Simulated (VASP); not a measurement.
Write the native input for VASP 6.6.1 that does the following.

| Item | Value |
| --- | --- |
| Task | relaxation of cell and atoms |
| Functional | PBE |
| Potentials or basis | VASP PAW PBE potentials, release 64 (Si, B, Mo_sv) |
| Cutoff | 600 eV |
| k mesh | 6 × 6 × 6 |
| Occupations | gaussian, width 0.1 eV |
| Spin | no spin polarisation |
| Dipole correction | no |
| Further INCAR settings | ALGO = Normal; EDIFF = 1e-06; IBRION = 2; EDIFFG = -0.04; NSW = 90; ISIF = 3 |

The structure of SiB4Mo lies in POSCAR:

```
SiB4Mo
1.0
    0.0000000000      3.1164738900      3.1164738900
    3.1164738900      0.0000000000      3.1164738900
    3.1164738900      3.1164738900      0.0000000000
Si B Mo
1 4 1
Direct
    0.0000000000      0.0000000000      0.0000000000
    0.8728322400      0.3757225900      0.3757225900
    0.3757225900      0.3757225900      0.3757225900
    0.3757225900      0.8728322400      0.3757225900
    0.3757225900      0.3757225900      0.8728322400
    0.7500000000      0.7500000000      0.7500000000
```

The cell was generated, and may not be a known phase.

These files were run (other wordings do the same):

INCAR

```
ALGO = Normal
EDIFF = 1E-6
EDIFFG = -0.04
ENCUT = 600
GGA = PE
IBRION = 2
ISIF = 3
ISMEAR = 0
LASPH = True
LCHARG = False
LREAL = False
LWAVE = False
NELM = 60
NSW = 90
PREC = Accurate
SIGMA = 0.1
```

KPOINTS

```
k-points
0
Gamma
  6 6 6
```

Potentials or basis: VASP PAW PBE potentials, release 64 (Si, B, Mo_sv).

The run is started by

```bash
$ cat potpaw_PBE.64/Si/POTCAR potpaw_PBE.64/B/POTCAR potpaw_PBE.64/Mo_sv/POTCAR > POTCAR
$ mpirun -np 1 vasp_std > vasp.out
```

It gave:

The relaxed volume is 8.59 Å³/atom, the relaxed cell is a = 4.176 Å, b = 4.176 Å, c = 4.176 Å, α = 60.00°, β = 60.00°, γ = 60.00° and the space group after relaxing (to 0.1 Å) is F-43m (No. 216). The energy gained by relaxing is 213.7 meV/atom. The ionic steps are 15. The pressure after relaxing is 0.0 GPa and the band gap on the k mesh is zero (bands 15 and 16 overlap by 0.48 eV).

Wall time 5.6 min on 1 thread of Intel Xeon 8481C, on a shared host, peak memory 0.23 GiB.
